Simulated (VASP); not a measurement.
A run of VASP 6.6.1 is set up as follows.

Contents of INCAR:

```
ALGO = Fast
EDIFF = 1E-7
ENCUT = 520
ISIF = 2
ISMEAR = 0
LASPH = T
LCHARG = F
LREAL = F
LWAVE = F
NBANDS = 26
NELM = 60
PREC = Accurate
SIGMA = 0.15
```

File KPOINTS:

```
k-points
0
Gamma
  10 10 10
```

The input POSCAR:

```
Al2Cu
1.0
   -2.9667541119      2.9667541119      2.3917784768
    2.9667541119     -2.9667541119      2.3917784768
    2.9667541119      2.9667541119     -2.3917784768
Al Cu
4 2
Direct
    0.1631285008      0.6631285008      0.8191077933
    0.6738492209      0.8547414275      0.5000000000
    0.8368714992      0.3368714992      0.1808922067
    0.3261507791      0.1452585725      0.5000000000
    0.7372598834      0.7287640224     -0.0339760942
    0.2627401166      0.2712359776      0.0339760942
```

Potentials or basis: VASP PAW LDA potentials, release 64 (Al, Cu).

Run with:

```sh
$ cat potpaw_LDA.64/Al/POTCAR potpaw_LDA.64/Cu/POTCAR > POTCAR
$ mpirun -np 1 vasp_std > vasp.out
```

Q: What does it give for the band gap on the k mesh?

A: Zero (bands 17 and 18 overlap by 4.51 eV).

Q: Estimate the largest force.

A: 0.770 eV/Å.

Q: Predict the pressure.

A: 0.8 GPa.

Forces in eV/Å, atoms in the order of the input:
```
Al  -0.011  0.034 -0.034
Al   0.072 -0.027 -0.133
Al   0.011 -0.034  0.034
Al  -0.072  0.027  0.133
Cu   0.661  0.395  0.000
Cu  -0.661 -0.395  0.000
```

Caveat: the cell differs from its parent crystal (atoms displaced along several vibrational modes).

The LDA single point behind this (6 atoms in its input) needed 9.4 min on one MPI rank of Intel Xeon 6975P-C (Granite Rapids). The host was shared with other jobs.
